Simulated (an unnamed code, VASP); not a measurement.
# One calculation of SiC16, two programs

```
C Si
1.0
     4.92987    0.00000    0.00000
     0.00000    4.42243    0.00000
     0.00000    0.00000   22.69375
C Si
16 1
Direct
  0.25000 0.41553 0.17626
  0.75000 0.41553 0.17626
  0.00000 0.51956 0.20018
  0.50000 0.51956 0.20018
  0.00000 0.72722 0.24809
  0.50000 0.72722 0.24809
  0.25000 0.83125 0.27201
  0.75000 0.83125 0.27201
  0.25000 0.04421 0.31987
  0.75000 0.04421 0.31987
  0.00000 0.15008 0.34260
  0.50000 0.15008 0.34260
  0.00000 0.37798 0.39006
  0.50000 0.37798 0.39006
  0.25000 0.47642 0.40953
  0.75000 0.47642 0.40953
  0.33333 0.47642 0.51969
```

Alike in both runs: task single point; functional PBE; dispersion D3(BJ); k mesh 6 × 6 × 1; occupations gaussian, width 0.05 eV; collinear spin.

|  | VASP | unnamed code |
| --- | --- | --- |
| version | VASP 6.6.1 | unnamed code |
| potentials or method | VASP PAW PBE potentials, release 64 (C, Si) | scalar-relativistic, plane waves, PAW |
| plane-wave cutoff (eV) | 520 | 420 |
| valence electrons in the cell | 68 | 68 |

The unnamed code gave:

* gap on the k mesh at the Fermi level (eV): none
* rms of the force components (eV/Å): 1.214
* net moment per atom (μB): 0.15
* size of the moment on the site where the two differ most (μB): 0.44

Q: Which values does VASP return?

A: gap on the k mesh at the Fermi level (eV): none; rms of the force components (eV/Å): 1.228; net moment per atom (μB): 0.13; size of the moment on the site where the two differ most (μB): 0.64.

Site moments also hang on the region over which each program counts them. Atom by atom the forces differ by 0.064 eV/Å (rms over components). A gap of «none» marks a metal or a gap that the smearing closes. The unnamed code's warnings: vacuum below fermi.

Run times:

|  | VASP | unnamed code |
| --- | --- | --- |
| wall time | not given | 49 s |
| run on | 4 cores (one MPI rank each) | 2 threads |
| processor | Intel Xeon Platinum 8259CL (Skylake/Cascade Lake) | AMD EPYC 9R45 (Zen 5) |
| launch command | `mpirun -np 4 vasp_std > vasp.out` | `dft run input.yaml --threads 2 --pin off --max-ram 6144MiB --backend cpu --events-out ev --progress --plain --runs-dir out` |

Each run was timed once on a shared host, so it is rough. A time includes anything else that the run computed. The unnamed code was a development build.
